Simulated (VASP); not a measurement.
# Si62Sb (a cell with a defect) in VASP: single point with PBE

Aim: the single point of Si62Sb (a cell with a defect) with PBE.

All numbers are computed with VASP 6.6.1; they aren't measurements. Logs are shortened: lines on timing, memory, paths and dates and some standing lists are left out, and cuts for length are marked.

### 1 The cell of the first run

The cell holds a defect, 63 atoms: a = 10.860 Å, b = 10.860 Å, c = 10.860 Å, α = 90.00°, β = 90.00°, γ = 90.00°.

### 2 Single point, PBE, collinear spin

INCAR

```
ALGO = Normal ; EDIFF = 1E-7
ENCUT = 520 ; GGA = PE
ISIF = 2 ; ISMEAR = 0
ISPIN = 2 ; LASPH = True
LCHARG = False ; LORBIT = 11
LREAL = Auto ; LWAVE = False
MAGMOM = 0 0 0 0 0 0 0 0 0 0 0 0 0 0 0 0 0 0 0 0 0 0 0 0 0 0 0 0 0 0 0 0 0 0 0 0 0 0 0 0 0 0 0 0 0 0 0 0 0 0 0 0 0 0 0 0 0 0 0 0 0 0 1 ; NBANDS = 168
NELECT = 255.0 ; NELM = 150
PREC = Accurate ; SIGMA = 0.02
```

KPOINTS

```
k-points
0
Gamma
  1 1 1
```

POSCAR

```
Si62Sb
1.0
   10.8600000000      0.0000000000      0.0000000000
    0.0000000000     10.8600000000      0.0000000000
    0.0000000000      0.0000000000     10.8600000000
Si Sb
62 1
Direct
    0.4991660241      0.0007199840     -0.0017808855
    0.6249673078      0.1246331201      0.1227088218
    0.7506524992      0.2495904072     -0.0010793337
    0.8747915391      0.3759935245      0.1232783541
    0.7441400533     -0.0017454784      0.2484767911
   -0.0000693686      0.0007505109     -0.0001989559
    0.1244249268      0.1253201603      0.1252736704
    0.2498524965      0.2500667679     -0.0003687753
    0.3757704723      0.3750637616      0.1241982747
    0.5012828049      0.4987146836     -0.0022469680
    0.6262362888      0.6234615097      0.1234867499
    0.7501231552      0.7509772612      0.0000743932
    0.8744874341      0.8770846753      0.1252333782
    0.2498470481      0.0005349302      0.2497869065
    0.3756146808      0.1249266619      0.3748708522
    0.5022246395      0.2500320661      0.2507474542
    0.6279846911      0.3741696156      0.3760874325
    0.7504610628      0.4987750494      0.2505433953
    0.8751204553      0.6248361640      0.3745994953
    0.5014546382      0.0000162550      0.4987605400
    0.6317182000      0.1233382895      0.6179678040
    0.8742811954      0.3726451769      0.6199955079
    0.7509326395     -0.0002343026      0.7482709692
    0.8748233253      0.1249387372      0.8740868565
   -0.0002479196      0.5006119051     -0.0015047548
    0.1258117846      0.6247933924      0.1239803659
    0.2504536370      0.7497461704     -0.0006965487
    0.3742401314      0.8756136910      0.1239875723
    0.0003812726      0.2547190631      0.2497089990
    0.1264977411      0.3762021724      0.3751830254
    0.2514298425      0.5000212607      0.2494912272
    0.3733161960      0.6259379891      0.3758235941
    0.4995289205      0.7479161850      0.2485211675
    0.6239839877      0.8730402752      0.3745862810
    0.0004280484     -0.0004760847      0.5057670147
    0.1271965484      0.1246682030      0.6249337924
    0.2508845281      0.2495956969      0.4991215887
    0.3771888027      0.3740681872      0.6227735186
    0.5015365921      0.4993007304      0.4973888270
    0.6266591168      0.6234437023      0.6230408784
    0.7506439154      0.7495508751      0.4991287240
    0.8753559845      0.8729469112      0.6256084093
    0.2517310891      0.0000159516      0.7503106172
    0.3751748908      0.1270788245      0.8742623324
    0.5047377430      0.2473828929      0.7451059344
    0.6268263041      0.3741051949      0.8726998335
    0.7523853159      0.4978393627      0.7469487011
    0.8732914410      0.6251847522      0.8753849223
    0.0003239351      0.7509048107      0.2495046184
    0.1233765006      0.8781138616      0.3754779584
   -0.0005244893      0.4991445050      0.4991586424
    0.1261993131      0.6237814502      0.6235720940
    0.2487910896      0.7516153158      0.4993321025
    0.3751407508      0.8756748748      0.6239117211
   -0.0006442274      0.2499615194      0.7477166412
    0.1249142974      0.3755728917      0.8745670195
    0.2516777978      0.4983881508      0.7484055189
    0.3748232812      0.6247508544      0.8745830979
    0.5012706208      0.7493088400      0.7486563706
    0.6253155089      0.8761674778      0.8749221928
    0.0012589056      0.7478706013      0.7504371282
    0.1255896281      0.8757045938      0.8757692690
    0.8366190645      0.1573719169      0.4127538736
```

Potentials or basis: VASP PAW PBE potentials, release 64 (Si, Sb).

Launch:

```console
> cat potpaw_PBE.64/Si/POTCAR potpaw_PBE.64/Sb/POTCAR > POTCAR
> mpirun -np 1 vasp_gam > vasp.out
```

OUTCAR:

```text
EDIFF = 1E-7
   ENCUT = 520
   GGA = PE
   ISIF = 2
   ISMEAR = 0
   ISPIN = 2
   LASPH = True
   LORBIT = 11
   LREAL = Auto
   NELECT = 255.0
   NELM = 150
   PREC = Accurate

 ion  position               nearest neighbor table
   1  0.499  0.001  0.998-  60 2.35   2 2.35  44 2.35  28 2.36
   2  0.625  0.125  0.123-   5 2.33   1 2.35   3 2.35  16 2.36
   3  0.751  0.250  0.999-  24 2.34   2 2.35  46 2.35   4 2.35
   4  0.875  0.376  0.123-  29 2.34  25 2.35  18 2.35   3 2.35
   5  0.744  0.998  0.248-   2 2.33  34 2.33  13 2.35  63 2.68
   6  1.000  0.001  1.000-   7 2.35  13 2.35  62 2.35  24 2.35
[... 54 lines left out ...]
  61  0.001  0.748  0.750-  48 2.36  42 2.36  52 2.36  62 2.37
  62  0.126  0.876  0.876-  27 2.35   6 2.35  43 2.36  61 2.37
  63  0.837  0.157  0.413-  35 2.67   5 2.68  29 2.72  21 3.17  22 3.27  17 3.29

  LATTYP: Found a simple cubic cell.
 ALAT       =    10.8600000000

  Lattice vectors:

 A1 = (  10.8600000000,   0.0000000000,   0.0000000000)
 A2 = (   0.0000000000,  10.8600000000,   0.0000000000)
 A3 = (   0.0000000000,   0.0000000000,  10.8600000000)

Analysis of symmetry for initial positions (statically):
=====================================================================
 Subroutine PRICEL returns:
 Original cell was already a primitive cell.

 Routine SETGRP: Setting up the symmetry group for a
 simple cubic supercell.

 Subroutine GETGRP returns: Found  1 space group operations
 (whereof  1 operations were pure point group operations)
 out of a pool of 48 trial point group operations.

The static configuration has the point symmetry C_1 .

Analysis of symmetry for dynamics (positions and initial velocities):
=====================================================================
 Subroutine PRICEL returns:
 Original cell was already a primitive cell.

 Routine SETGRP: Setting up the symmetry group for a
 simple cubic supercell.

 Subroutine GETGRP returns: Found  1 space group operations
 (whereof  1 operations were pure point group operations)
 out of a pool of 48 trial point group operations.

The dynamic configuration has the point symmetry C_1 .

Analysis of structural, dynamic, and magnetic symmetry:
=====================================================================
 Subroutine PRICEL returns:
 Original cell was already a primitive cell.
[... 243 lines left out ...]
   NGX = 41   NGY = 41   NGZ = 41

 number of electron     254.9999985 magnetization       2.9999874

 Free energy of the ion-electron system (eV)
  ---------------------------------------------------
  ext. energy  EPLUGINS =         0.00000000
  ---------------------------------------------------
  free energy    TOTEN  =      -318.17320722 eV

  energy without entropy =     -318.17318063  energy(sigma->0) =     -318.17319392

 E-fermi :   6.3942     XC(G=0):  -9.4081

 val. band max:        6.3449553014   @ k =   0.0000   0.0000   0.0000
 cond. band min:       6.4433465244   @ k =   0.0000   0.0000   0.0000
 fundamental gap:      0.0983912229
 Fermi energy:         6.3941508553

 spin component 1

 k-point     1 :       0.0000    0.0000    0.0000
  band No.  band energies     occupation
      1      -6.1810      1.00000
      2      -5.1407      1.00000
      3      -5.1367      1.00000
      4      -5.1154      1.00000
      5      -5.0948      1.00000
      6      -5.0908      1.00000
[... 131 lines left out ...]
    138       6.9582      0.00000
    139       6.9644      0.00000
 Fermi energy:         6.3941508553

 spin component 2

 k-point     1 :       0.0000    0.0000    0.0000
  band No.  band energies     occupation
      1      -6.1401      1.00000
      2      -5.0992      1.00000
      3      -5.0940      1.00000
      4      -5.0757      1.00000
      5      -5.0577      1.00000
      6      -5.0550      1.00000
[... 131 lines left out ...]
    138       7.0208      0.00000
    139       7.0239      0.00000
 [bands above 139 left out]

------------------------ aborting loop because EDIFF is reached ----------------------------------------

  FORCE on cell =-STRESS in cart. coord.  units (eV):
  Direction    XX          YY          ZZ          XY          YZ          ZX
  --------------------------------------------------------------------------------------
  -------------------------------------------------------------------------------------
  Total       37.1378560     36.8215428     37.3050516      0.8362014     -0.4205379     -0.4784464
  in kB       46.4555852     46.0599103     46.6647294      1.0460008     -0.5260490     -0.5984865
  external PRESSURE =      46.3934083 kB  Pullay stress =       0.0000000 kB

 VOLUME and BASIS-vectors are now :
 -----------------------------------------------------------------------------
  energy-cutoff  :      520.00
  volume of cell :     1280.82
      direct lattice vectors                 reciprocal lattice vectors
    10.860000000  0.000000000  0.000000000     0.092081031  0.000000000  0.000000000
     0.000000000 10.860000000  0.000000000     0.000000000  0.092081031  0.000000000
     0.000000000  0.000000000 10.860000000     0.000000000  0.000000000  0.092081031

 POSITION                                       TOTAL-FORCE (eV/Angst)
 -----------------------------------------------------------------------------------
      5.42094      0.00782     10.84066         0.001605     -0.000495     -0.001066
      6.78714      1.35352      1.33262        -0.000889     -0.000044      0.000728
      8.15209      2.71055     10.84828         0.000428      0.001256     -0.002989
      9.50024      4.08329      1.33880         0.000863     -0.001317      0.003100
      8.08136     10.84104      2.69846        -0.013225     -0.018547     -0.013947
     10.85925      0.00815     10.85784        -0.001230      0.004064     -0.002092
[... 55 lines left out ...]
      1.36390      9.51015      9.51085         0.003448     -0.001906      0.000550
      9.08568      1.70906      4.48251        -0.038088      0.042745      0.020194
 -----------------------------------------------------------------------------------
    total drift:                               -0.006238      0.011550     -0.004777

  FREE ENERGIE OF THE ION-ELECTRON SYSTEM (eV)
  ---------------------------------------------------
  free  energy   TOTEN  =      -318.1732072197 eV

  energy  without entropy=     -318.1731806273  energy(sigma->0) =     -318.17319392

 total charge

# of ion       s       p       d       tot
------------------------------------------
    1        0.742   0.964   0.000   1.705
    2        0.741   0.965   0.000   1.706
    3        0.739   0.964   0.000   1.703
    4        0.741   0.965   0.000   1.706
    5        0.751   0.939   0.000   1.690
    6        0.739   0.965   0.000   1.704
[... 55 lines left out ...]
   62        0.740   0.960   0.000   1.700
   63        1.245   1.156   0.042   2.443
--------------------------------------------------
tot         47.397  60.324   0.042 107.762

 magnetization (x)

# of ion       s       p       d       tot
------------------------------------------
    1        0.002   0.003   0.000   0.005
    2        0.002   0.003   0.000   0.005
    3       -0.001  -0.002   0.000  -0.003
    4        0.002   0.005   0.000   0.008
    5        0.004   0.014   0.000   0.018
    6        0.001   0.002   0.000   0.003
[... 55 lines left out ...]
   62        0.000   0.005   0.000   0.005
   63        0.002   0.001   0.011   0.013
--------------------------------------------------
tot          0.227   0.663   0.011   0.901
```

Wall time 18 min (1 thread of Intel Xeon 8481C, shared host); peak memory 1.4 GiB.

Results:

```yaml
Free_energy: -318.1732 eV
Largest_force: 0.061 eV/Å
Net_moment: 3.00 μB per cell
Site_moments: Si +0.01, -0.00, +0.02, +0.00, +0.12, +0.04 (each value once); Sb +0.01 μB
Valence_electrons_inside_the_program's_atomic_spheres: Si 1.71, 1.70, 1.69, 1.67, 1.66 (each value once); Sb 2.44
```

Forces on the atoms (eV/Å):
```
Si   0.002  0.000 -0.001
Si  -0.001  0.000  0.001
Si   0.000  0.001 -0.003
Si   0.001 -0.001  0.003
Si  -0.013 -0.019 -0.014
Si  -0.001  0.004 -0.002
Si   0.004 -0.007 -0.001
Si  -0.003  0.005 -0.004
Si   0.005 -0.003  0.003
Si  -0.001 -0.003  0.000
Si  -0.003 -0.001 -0.001
Si  -0.001  0.001 -0.001
Si   0.010 -0.006 -0.005
Si   0.003  0.002 -0.004
Si  -0.007 -0.002  0.001
Si   0.000  0.004  0.001
Si  -0.008 -0.001 -0.007
Si   0.001 -0.003  0.001
Si   0.000  0.002  0.004
Si   0.001 -0.003 -0.001
Si  -0.005  0.000  0.004
Si   0.011  0.001  0.013
Si   0.001  0.000  0.001
Si  -0.002 -0.001  0.000
Si   0.000 -0.001  0.003
Si   0.000 -0.002 -0.002
Si  -0.001  0.001 -0.003
Si   0.001 -0.005 -0.003
Si   0.019  0.022 -0.026
Si   0.002  0.001  0.000
Si  -0.004 -0.003  0.001
Si   0.000  0.000 -0.002
Si  -0.001 -0.001  0.003
Si  -0.002 -0.002 -0.003
Si   0.026 -0.038  0.024
Si   0.001  0.003  0.000
Si   0.003  0.002 -0.001
Si  -0.001  0.004  0.003
Si  -0.001  0.000 -0.001
Si  -0.002 -0.002  0.003
Si  -0.002  0.002 -0.003
Si   0.002  0.004  0.001
Si  -0.005  0.000 -0.004
Si  -0.001  0.000 -0.004
Si  -0.001  0.002  0.006
Si   0.000  0.004 -0.002
Si   0.005 -0.006 -0.005
Si   0.001  0.002  0.000
Si  -0.001  0.002  0.002
Si   0.003 -0.005 -0.006
Si  -0.002 -0.002  0.001
Si  -0.001 -0.006 -0.003
Si   0.002 -0.001  0.002
Si   0.001  0.003  0.000
Si  -0.003  0.008  0.003
Si  -0.001 -0.010 -0.005
Si   0.000  0.000  0.002
Si   0.008  0.004  0.005
Si  -0.003  0.004  0.000
Si  -0.004  0.001  0.005
Si   0.004  0.001 -0.001
Si   0.003 -0.002  0.001
Sb  -0.038  0.043  0.020
```

Caveat: the k points lie up to 0.58 Å⁻¹ apart; the cell carries a net charge on a neutralising background, which shifts energy and pressure; the cell is charged against a uniform background, so pressure and absolute levels hang on convention; spin-orbit coupling is left out, which moves the levels of the heavy elements.
